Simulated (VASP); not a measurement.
Here is a VASP 6.6.1 calculation.

File INCAR:

```
PREC     = Accurate       # precision mode
ENCUT    = 600            # plane-wave cutoff, eV
EDIFF    = 1E-6           # SCF threshold, eV
ISMEAR   = -1             # smearing method
SIGMA    = 0.08           # smearing width, eV
LREAL    = False          # projectors in reciprocal space
LASPH    = True           # aspherical terms in the spheres
NELM     = 100            # most SCF steps
ALGO     = Normal         # electronic algorithm
ISIF     = 3              # what is computed and relaxed
LWAVE    = False          # write WAVECAR
LCHARG   = False          # write CHGCAR
IBRION   = 2              # ionic algorithm
NSW      = 60             # ionic steps
EDIFFG   = -0.005         # ionic threshold
```

Contents of KPOINTS:

```
Automatic mesh
0
Gamma
  15 15 15
```

The input POSCAR:

```
AlCo
1.0
    0.0000000000      2.4137972614      2.4137972614
    2.4137972614      0.0000000000      2.4137972614
    2.4137972614      2.4137972614      0.0000000000
Co Al
1 1
Direct
    0.0000000000      0.0000000000      0.0000000000
    0.5000000000      0.5000000000      0.5000000000
```

Potentials or basis: VASP PAW LDA potentials, release 64 (Co, Al).

Run with:

```console
$ cat potpaw_LDA.64/Co/POTCAR potpaw_LDA.64/Al/POTCAR > POTCAR
$ mpirun -np 1 vasp_std > vasp.out
```

**Question.** Estimate the relaxed volume.

**Answer.** 12.84 Å³/atom.

**Question.** Predict the space group after relaxing (to 0.1 Å).

**Answer.** Fm-3m (No. 225).

Final structure:
```
Co Al
1.0
     0.00000    2.34159    2.34159
     2.34159    0.00000    2.34159
     2.34159    2.34159    0.00000
Co Al
1 1
Direct
  0.00000 0.00000 0.00000
  0.50000 0.50000 0.50000
```

Caveat: the run has no spin polarisation. Spin polarisation is off, so any magnetic state and its effect on volume and gap are missing.

Timing: the LDA cell relaxation behind this (2 atoms in its input) took 2.1 min (wall time) on one MPI rank of Intel Xeon 8259CL. The host was shared with other jobs, which can slow a run.
